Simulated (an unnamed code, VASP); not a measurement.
One calculation of Li, two programs

```xyz
4
Lattice="2.9684 0.0000 0.0000 -1.4842 2.5707 0.0000 0.0000 0.0000 9.5871" Properties=species:S:1:pos:R:3 pbc="T T T"
Li    0.0000    0.0000    0.0000
Li    0.0000    1.7138    7.1903
Li    0.0000    0.0000    4.7936
Li    1.4842    0.8569    2.3968
```

Alike in both runs: functional PBE; dispersion D3(BJ); k mesh 12 × 12 × 4; occupations gaussian, width 0.1 eV; no spin polarisation.

The unnamed code relaxed the structure, and its values are those at the end. VASP's run is a single point on that final structure, the one shown.

|  | VASP | unnamed code |
| --- | --- | --- |
| version | VASP 6.6.1 | unnamed code |
| potentials or method | VASP PAW PBE potentials, release 64 (Li_sv) | scalar-relativistic, plane waves, PAW |
| plane-wave cutoff (eV) | 750 | 420 |
| valence electrons in the cell | 12 | 12 |

|  | VASP | unnamed code | unnamed code less VASP |
| --- | --- | --- | --- |
| gap on the k mesh at the Fermi level (eV) | none | none | - |
| pressure (GPa) | -0.2 | 0.0 | +0.15 |

A gap of «none» marks a metal or a gap that the smearing closes.

Run times:

- unnamed code: 18 s of wall time on 1 thread of an Arm Neoverse V1, started by `dft run input.yaml --threads 1 --pin off --max-ram 2560MiB --backend cpu --events-out ev --progress --plain --runs-dir out`.

Each run was timed once on a shared host, so it is rough. The unnamed code's time covers its whole relaxation, of 6 steps. The unnamed code was a development build.
